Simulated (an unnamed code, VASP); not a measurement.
**One calculation of ZnSe, two programs**

File INCAR:

```
PREC = Accurate
ENCUT = 400
EDIFF = 1E-6
ISMEAR = 0
SIGMA = 0.02
LREAL = False
LASPH = True
NELM = 120
ALGO = Normal
ISIF = 2
LWAVE = False
LCHARG = True
LDIPOL = True
IDIPOL = 3
DIPOL = 0.5 0.5 0.500
GGA = PE
IVDW = 12
LELF = True
LVHAR = True
LVACPOTAV = True
NBANDS = 16
GGA_COMPAT = False
NELMDL = -8
```

The input KPOINTS:

```
Automatic mesh
0
Gamma
  9 9 1
```

The input POSCAR:

```
ZnSe
1.0
    4.2680000000      0.0000000000      0.0000000000
   -2.1340000000      3.6961964233      0.0000000000
    0.0000000000      0.0000000000     28.0000000000
Zn Se
1 1
Direct
    0.3333333333      0.6666666667      0.5101964286
    0.6666666667      0.3333333333      0.4898035714
```

Input for the unnamed code:

```yaml
crystal:
  lattice:
    - [4.268, 0.0, 0.0]
    - [-2.134, 3.6961964233, 0.0]
    - [0.0, 0.0, 28.0]
  atoms:
    - { symbol: Zn, position: [0.3333333333, 0.6666666667, 0.5101964286] }
    - { symbol: Se, position: [0.6666666667, 0.3333333333, 0.4898035714] }
  periodic: [true, true, false]
basis:
  ecutwfc: 420
kpoints:
  mp_grid: { grid: [9, 9, 1] }
hamiltonian:
  xc: pbe
  dispersion: d3bj
scf:
  occupations: { method: gaussian, width: 0.02 }
output:
  forces: true
  stress: true
  eigenvalues: true
```

Alike in both runs: task single point; functional PBE; dispersion D3(BJ); k mesh 9 × 9 × 1; occupations gaussian, width 0.02 eV; no spin polarisation.

```csv
,VASP,unnamed code
version,VASP 6.6.1,unnamed code
potentials or method,"VASP PAW PBE potentials, release 64 (Zn, Se), cutoff 400 eV","scalar-relativistic, plane waves, PAW"
valence electrons in the cell,18,28
```

|  | VASP | unnamed code | unnamed code less VASP |
| --- | --- | --- | --- |
| gap on the k mesh at the Fermi level (eV) | 1.51 | 1.51 | +0.005 |
| least direct gap on the mesh (eV) | 1.51 | 1.51 | +0.005 |
| rms of the force components (eV/Å) | 0.363 | 0.366 | +0.0033 |

Atom by atom the forces differ by 0.003 eV/Å (rms over components). VASP's potentials hold 18 valence electrons a cell and the unnamed code's 28, so a difference there can come from the potentials and not from the codes.

Time and hardware:

- unnamed code: 11 s of wall time on 1 thread of an Arm Neoverse V1, started by `dft run input.yaml --threads 1 --pin off --max-ram 3072MiB --backend cpu --events-out ev --progress --plain --runs-dir out`.

Each time is that of a single run on a shared host, so it is rough. A time includes anything else that the run computed. The unnamed code was a development build. These times show the scale of the cost.
